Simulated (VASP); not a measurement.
# Co (Fm-3m) in VASP: single point with PBE+U

Aim: the single point of Co with PBE+U.

Everything below comes from runs of VASP 6.6.1. Logs are shortened: lines on timing, memory, paths and dates and some standing lists are left out, and cuts for length are marked.

## (1) The cell of the first run

Symmetry: Fm-3m, No. 225, cubic system. The conventional cell has a = 3.610 Å, b = 3.610 Å, c = 3.610 Å, α = 90.00°, β = 90.00°, γ = 90.00°. Co (site symmetry m-3m) has 12 Co at 2.55 Å within 3.4 Å.

This isn't the form of Co at room conditions, which is hcp.

## (2) Single point, PBE+U

INCAR reads:

```
ALGO = Normal
EDIFF = 1E-6
ENCUT = 520
GGA = PE
ISIF = 2
ISMEAR = -1
ISYM = 0
LASPH = True
LCHARG = False
LDAU = True
LDAUJ = 0
LDAUL = 2
LDAUPRINT = 1
LDAUTYPE = 2
LDAUU = 2.2
LMAXMIX = 4
LREAL = False
LWAVE = False
NBANDS = 16
NELM = 150
PREC = Accurate
SIGMA = 0.1
```

KPOINTS reads:

```
k-points
0
Gamma
  13 13 7
```

POSCAR reads:

```
Co
1.0
    0.0000000000      1.8051000000      1.8051000000
    1.8051000000      0.0000000000      1.8051000000
    3.6102000000      3.6102000000      0.0000000000
Co
2
Direct
    0.0000000000      0.0000000000      0.0000000000
    0.0000000000      0.0000000000      0.5000000000
```

Potentials or basis: VASP PAW PBE potentials, release 64 (Co).

Command:

```
$ cat potpaw_PBE.64/Co/POTCAR > POTCAR
$ mpirun -np 1 vasp_std > vasp.out
```

OUTCAR:

```text
EDIFF = 1E-6
   ENCUT = 520
   GGA = PE
   ISIF = 2
   ISMEAR = -1
   ISYM = 0
   LASPH = True
   LREAL = False
   NELM = 150
   PREC = Accurate

 ion  position               nearest neighbor table
   1  0.000  0.000  0.000-   2 2.55   2 2.55   2 2.55   2 2.55   2 2.55   2 2.55
   2  0.000  0.000  0.500-   1 2.55   1 2.55   1 2.55   1 2.55   1 2.55   1 2.55

IMPORTANT INFORMATION: All symmetrisations will be switched off!
NOSYMM: (Re-)initialisation of all symmetry stuff for point group C_1.

----------------------------------------------------------------------------------------

                                     Primitive cell

  volume of cell :      23.5269

  direct lattice vectors                    reciprocal lattice vectors
     0.000000000  1.805100000  1.805100000    -0.276992964  0.276992964  0.276992964
     1.805100000  0.000000000  1.805100000     0.276992964 -0.276992964  0.276992964
     3.610200000  3.610200000  0.000000000     0.138496482  0.138496482 -0.138496482

  length of vectors
     2.552796901  2.552796901  5.105593803     0.479765888  0.479765888  0.239882944

  position of ions in fractional coordinates (direct lattice)
     0.000000000  0.000000000  0.000000000
     0.000000000  0.000000000  0.500000000

  ion indices of the primitive-cell ions
   primitive index   ion index
                 1           1
                 2           2

----------------------------------------------------------------------------------------

 KPOINTS: k-points

Automatic generation of k-mesh.
 Grid dimensions read from file:
 generate k-points for:   13   13    7

 Generating k-lattice:

  Cartesian coordinates                     Fractional coordinates (reciprocal lattice)
    -0.021307151  0.021307151  0.021307151     0.076923077  0.000000000  0.000000000
     0.021307151 -0.021307151  0.021307151     0.000000000  0.076923077  0.000000000
     0.019785212  0.019785212 -0.019785212     0.000000000  0.000000000  0.142857143

  Length of vectors
     0.036905068  0.036905068  0.034268992

  Shift w.r.t. Gamma in fractional coordinates (k-lattice)
     0.000000000  0.000000000  0.000000000

 -----------------------------------------------------------------------------
|                                                                             |
|           W    W    AA    RRRRR   N    N  II  N    N   GGGG   !!!           |
|           W    W   A  A   R    R  NN   N  II  NN   N  G    G  !!!           |
|           W    W  A    A  R    R  N N  N  II  N N  N  G       !!!           |
|           W WW W  AAAAAA  RRRRR   N  N N  II  N  N N  G  GGG   !            |
|           WW  WW  A    A  R   R   N   NN  II  N   NN  G    G                |
|           W    W  A    A  R    R  N    N  II  N    N   GGGG   !!!           |
|                                                                             |
|     Your reciprocal lattice and k-lattice belong to different lattice       |
|     classes:                                                                |
|                                                                             |
|        The reciprocal lattice is rhombohedral (trigonal),                   |
|        whereas your k-lattice is base-centered monoclinic.                  |
|                                                                             |
|     Results are often still useful ...                                      |
|                                                                             |
 -----------------------------------------------------------------------------

 WARNING: IBZKPT: internal override: KBLOWUP is changed to .FALSE.
      ... skipping the blow-up phase ...

 Subroutine IBZKPT returns following result:
[... 90 lines left out ...]
atom =   1  type =  1  l = 2

 onsite density matrix

spin component  1

  0.6743 -0.0003  0.0004 -0.0003 -0.0000
 -0.0003  0.6744  0.0002  0.0002 -0.0003
  0.0004  0.0002  0.8215  0.0002  0.0000
 -0.0003  0.0002  0.0002  0.6744  0.0003
 -0.0000 -0.0003  0.0000  0.0003  0.8215

spin component  2

  0.6743 -0.0003  0.0004 -0.0003 -0.0000
 -0.0003  0.6744  0.0002  0.0002 -0.0003
  0.0004  0.0002  0.8215  0.0002  0.0000
 -0.0003  0.0002  0.0002  0.6744  0.0003
 -0.0000 -0.0003  0.0000  0.0003  0.8215

 occupancies and eigenvectors

  o =  0.6739  v = -0.7954 -0.4285  0.0035 -0.4286  0.0000  0.0000  0.0000  0.0000  0.0000  0.0000      0.0000  0.0000  0.0000  0.0000  0.0000  0.0000  0.0000  0.0000  0.0000  0.0000
  o =  0.6739  v =  0.0000  0.0000  0.0000  0.0000  0.0000 -0.7954 -0.4285  0.0035 -0.4286  0.0000      0.0000  0.0000  0.0000  0.0000  0.0000  0.0000  0.0000  0.0000  0.0000  0.0000
  o =  0.6742  v =  0.0000  0.7071 -0.0000 -0.7071  0.0026  0.0000  0.0000  0.0000  0.0000  0.0000      0.0000  0.0000  0.0000  0.0000  0.0000  0.0000  0.0000  0.0000  0.0000  0.0000
  o =  0.6742  v =  0.0000  0.0000  0.0000  0.0000  0.0000  0.0000  0.7071 -0.0000 -0.7071  0.0026      0.0000  0.0000  0.0000  0.0000  0.0000  0.0000  0.0000  0.0000  0.0000  0.0000
  o =  0.6749  v = -0.6061  0.5624 -0.0002  0.5624 -0.0000  0.0000  0.0000  0.0000  0.0000  0.0000      0.0000  0.0000  0.0000  0.0000  0.0000  0.0000  0.0000  0.0000  0.0000  0.0000
  o =  0.6749  v =  0.0000  0.0000  0.0000  0.0000  0.0000 -0.6061  0.5624 -0.0002  0.5624 -0.0000      0.0000  0.0000  0.0000  0.0000  0.0000  0.0000  0.0000  0.0000  0.0000  0.0000
  o =  0.8215  v = -0.0027 -0.0016 -1.0000 -0.0016  0.0002  0.0000  0.0000  0.0000  0.0000  0.0000      0.0000  0.0000  0.0000  0.0000  0.0000  0.0000  0.0000  0.0000  0.0000  0.0000
  o =  0.8215  v =  0.0000  0.0000  0.0000  0.0000  0.0000 -0.0027 -0.0016 -1.0000 -0.0016  0.0002      0.0000  0.0000  0.0000  0.0000  0.0000  0.0000  0.0000  0.0000  0.0000  0.0000
  o =  0.8215  v =  0.0000  0.0000  0.0000  0.0000  0.0000  0.0000 -0.0019  0.0002  0.0019  1.0000      0.0000  0.0000  0.0000  0.0000  0.0000  0.0000  0.0000  0.0000  0.0000  0.0000
  o =  0.8215  v =  0.0000 -0.0019  0.0002  0.0019  1.0000  0.0000  0.0000  0.0000  0.0000  0.0000      0.0000  0.0000  0.0000  0.0000  0.0000  0.0000  0.0000  0.0000  0.0000  0.0000

atom =   2  type =  1  l = 2

 onsite density matrix

spin component  1

  0.6743 -0.0003  0.0004 -0.0003 -0.0000
 -0.0003  0.6744  0.0002  0.0002 -0.0003
  0.0004  0.0002  0.8215  0.0002  0.0000
 -0.0003  0.0002  0.0002  0.6744  0.0003
 -0.0000 -0.0003  0.0000  0.0003  0.8215

spin component  2

  0.6743 -0.0003  0.0004 -0.0003 -0.0000
 -0.0003  0.6744  0.0002  0.0002 -0.0003
  0.0004  0.0002  0.8215  0.0002  0.0000
 -0.0003  0.0002  0.0002  0.6744  0.0003
 -0.0000 -0.0003  0.0000  0.0003  0.8215

 occupancies and eigenvectors

  o =  0.6739  v = -0.7956 -0.4283  0.0035 -0.4285  0.0000  0.0000  0.0000  0.0000  0.0000  0.0000      0.0000  0.0000  0.0000  0.0000  0.0000  0.0000  0.0000  0.0000  0.0000  0.0000
  o =  0.6739  v =  0.0000  0.0000  0.0000  0.0000  0.0000 -0.7956 -0.4283  0.0035 -0.4285  0.0000      0.0000  0.0000  0.0000  0.0000  0.0000  0.0000  0.0000  0.0000  0.0000  0.0000
  o =  0.6742  v =  0.0001  0.7072 -0.0000 -0.7070  0.0026  0.0000  0.0000  0.0000  0.0000  0.0000      0.0000  0.0000  0.0000  0.0000  0.0000  0.0000  0.0000  0.0000  0.0000  0.0000
  o =  0.6742  v =  0.0000  0.0000  0.0000  0.0000  0.0000  0.0001  0.7072 -0.0000 -0.7070  0.0026      0.0000  0.0000  0.0000  0.0000  0.0000  0.0000  0.0000  0.0000  0.0000  0.0000
  o =  0.6749  v = -0.6059  0.5625 -0.0002  0.5626  0.0000  0.0000  0.0000  0.0000  0.0000  0.0000      0.0000  0.0000  0.0000  0.0000  0.0000  0.0000  0.0000  0.0000  0.0000  0.0000
  o =  0.6749  v =  0.0000  0.0000  0.0000  0.0000  0.0000 -0.6059  0.5625 -0.0002  0.5626  0.0000      0.0000  0.0000  0.0000  0.0000  0.0000  0.0000  0.0000  0.0000  0.0000  0.0000
  o =  0.8215  v = -0.0027 -0.0016 -1.0000 -0.0016  0.0001  0.0000  0.0000  0.0000  0.0000  0.0000      0.0000  0.0000  0.0000  0.0000  0.0000  0.0000  0.0000  0.0000  0.0000  0.0000
  o =  0.8215  v =  0.0000  0.0000  0.0000  0.0000  0.0000 -0.0027 -0.0016 -1.0000 -0.0016  0.0001      0.0000  0.0000  0.0000  0.0000  0.0000  0.0000  0.0000  0.0000  0.0000  0.0000
  o =  0.8215  v =  0.0000  0.0000  0.0000  0.0000  0.0000  0.0000 -0.0019  0.0001  0.0019  1.0000      0.0000  0.0000  0.0000  0.0000  0.0000  0.0000  0.0000  0.0000  0.0000  0.0000
  o =  0.8215  v =  0.0000 -0.0019  0.0001  0.0019  1.0000  0.0000  0.0000  0.0000  0.0000  0.0000      0.0000  0.0000  0.0000  0.0000  0.0000  0.0000  0.0000  0.0000  0.0000  0.0000

 number of electron      18.0000007 magnetization

 Free energy of the ion-electron system (eV)
  ---------------------------------------------------
  ext. energy  EPLUGINS =         0.00000000
  ---------------------------------------------------
  free energy    TOTEN  =        -9.22119478 eV

  energy without entropy =       -9.06769202  energy(sigma->0) =       -9.14444340

 E-fermi :   8.6356     XC(G=0): -12.9197

 val. band max:        8.6332190988   @ k =  -0.4615  -0.1538   0.2857
 cond. band min:       8.6377449283   @ k =   0.2308  -0.0769   0.2857
 fundamental gap:      0.0045258294
 Fermi energy:         8.6356368035

 k-point     1 :       0.0000    0.0000    0.0000
  band No.  band energies     occupation
      1       0.7108      2.00000
      2       4.6617      2.00000
      3       6.9320      2.00000
      4       6.9323      2.00000
      5       7.1641      2.00000
      6       7.1664      2.00000
[... 433 lines left out ...]
      3       6.4105      2.00000
      4       6.5369      2.00000
      5       6.6891      2.00000
      6       7.3565      1.99999
[... 8 lines left out ...]
     15      26.9358      0.00000
     16      28.5098      0.00000

 [... further k-points ...]

------------------------ aborting loop because EDIFF is reached ----------------------------------------

  FORCE on cell =-STRESS in cart. coord.  units (eV):
  Direction    XX          YY          ZZ          XY          YZ          ZX
  --------------------------------------------------------------------------------------
  -------------------------------------------------------------------------------------
  Total       -3.9311456     -3.9311447     -3.9436097      0.0141096     -0.0006773     -0.0006775
  in kB     -267.7108153   -267.7107570   -268.5596250      0.9608628     -0.0461244     -0.0461376
  external PRESSURE =    -267.9937324 kB  Pullay stress =       0.0000000 kB

 VOLUME and BASIS-vectors are now :
 -----------------------------------------------------------------------------
  energy-cutoff  :      520.00
  volume of cell :       23.53
      direct lattice vectors                 reciprocal lattice vectors
     0.000000000  1.805100000  1.805100000    -0.276992964  0.276992964  0.276992964
     1.805100000  0.000000000  1.805100000     0.276992964 -0.276992964  0.276992964
     3.610200000  3.610200000  0.000000000     0.138496482  0.138496482 -0.138496482

 POSITION                                       TOTAL-FORCE (eV/Angst)
 -----------------------------------------------------------------------------------
      0.00000      0.00000      0.00000         0.000000      0.000000     -0.000000
      1.80510      1.80510      0.00000        -0.000000     -0.000000      0.000000
 -----------------------------------------------------------------------------------
    total drift:                                0.000000     -0.000001     -0.000001

  FREE ENERGIE OF THE ION-ELECTRON SYSTEM (eV)
  ---------------------------------------------------
  free  energy   TOTEN  =        -9.2211947827 eV

  energy  without entropy=       -9.0676920166  energy(sigma->0) =       -9.14444340
```

It took 3 min on 1 thread of AMD EPYC 7R13 (Zen 3), shared host; peak memory 0.27 GiB.

Results:

| Quantity | Value |
| --- | --- |
| Free energy | -9.2212 eV |
| Pressure | -26.8 GPa |
| Band gap on the k mesh | zero (bands 9 and 10 overlap by 1.23 eV) |

Eigenvalues of the final occupation matrices:
```csv
site,spin,trace,eigenvalues
site 1 d,1,3.67,0.67 0.67 0.67 0.82 0.82
site 1 d,2,3.67,0.67 0.67 0.67 0.82 0.82
site 2 d,1,3.67,0.67 0.67 0.67 0.82 0.82
site 2 d,2,3.67,0.67 0.67 0.67 0.82 0.82
```

Caveat: the cell stands under tension; the run has no spin polarisation; U without spin polarisation on a metal has little footing; the U is typed as a test and isn't derived for this compound. Spin polarisation is off, so any magnetic state and its effect on volume and gap are missing.
